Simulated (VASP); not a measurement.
Set up this calculation in VASP 6.6.1, as the native input.

```yaml
Task: relaxation of cell and atoms
Functional: RPBE
Potentials_or_basis: VASP PAW PBE potentials, release 64 (Hf_pv, O)
Cutoff: 600 eV
k_mesh: 4 × 4 × 4
Occupations: gaussian, width 0.1 eV
Spin: no spin polarisation
Dipole_correction: no
Further_INCAR_settings: ALGO = Normal; EDIFF = 1e-07; IBRION = 2; EDIFFG = -0.05; NSW = 100; ISIF = 3
```

The structure of HfO2 lies in POSCAR:

```
HfO2
1.0
    5.2194633600      0.0000000000      0.0000000000
    0.0000000000      5.0047636900      0.0000000000
    0.0000000000      0.0000000000      5.0326850500
Hf O
4 8
Direct
    0.0330060000      0.2674791800      0.2414403500
    0.4669940000      0.2674791800      0.7414403500
    0.5330060000      0.7325208200      0.2414403500
    0.9669940000      0.7325208200      0.7414403500
    0.3678725500      0.0713546000      0.3792672600
    0.1321274500      0.0713546000      0.8792672600
    0.7339485200      0.4601169500      0.4922923900
    0.7660514800      0.4601169500      0.9922923900
    0.2660514800      0.5398830500      0.9922923900
    0.2339485200      0.5398830500      0.4922923900
    0.8678725500      0.9286454000      0.3792672600
    0.6321274500      0.9286454000      0.8792672600
```

These files were run (other wordings do the same):

INCAR

```
PREC = Accurate
ENCUT = 600
EDIFF = 1E-7
ISMEAR = 0
SIGMA = 0.1
LREAL = False
LASPH = True
NELM = 120
ALGO = Normal
ISIF = 3
LWAVE = False
LCHARG = False
GGA = RP
IBRION = 2
NSW = 100
EDIFFG = -0.05
GGA_COMPAT = False
NELMIN = 4
```

KPOINTS

```
regular mesh
0
Gamma
  4 4 4
```

Potentials or basis: VASP PAW PBE potentials, release 64 (Hf_pv, O).

Run with:

```console
$ cat potpaw_PBE.64/Hf_pv/POTCAR potpaw_PBE.64/O/POTCAR > POTCAR
$ mpirun -np 1 vasp_std > vasp.out
```

It gave:

```yaml
Relaxed_volume: 11.49 Å³/atom
Relaxed_cell: a = 5.319 Å, b = 5.074 Å, c = 5.108 Å, α = 90.00°, β = 90.00°, γ = 90.00°
Space_group_after_relaxing_to_0.1_Å: Pca2_1 (No. 29)
Energy_gained_by_relaxing: 17.2 meV/atom
Ionic_steps: 11
Pressure_after_relaxing: 0.2 GPa
Largest_force_after_relaxing: 0.040 eV/Å
Band_gap_on_the_k_mesh: 4.44 eV (least direct gap 4.62 eV)
```

Caveat: the PAW data sets were made with another functional, which shifts forces and pressure a little; spin-orbit coupling is left out, which moves the levels of the heavy elements; the relaxation stopped at a loose force limit of 0.05 eV/Å, so its end isn't a converged minimum.

Run time: 26 min on 1 thread of Intel Xeon 8259CL, with other jobs on the host, peak memory 0.38 GiB.
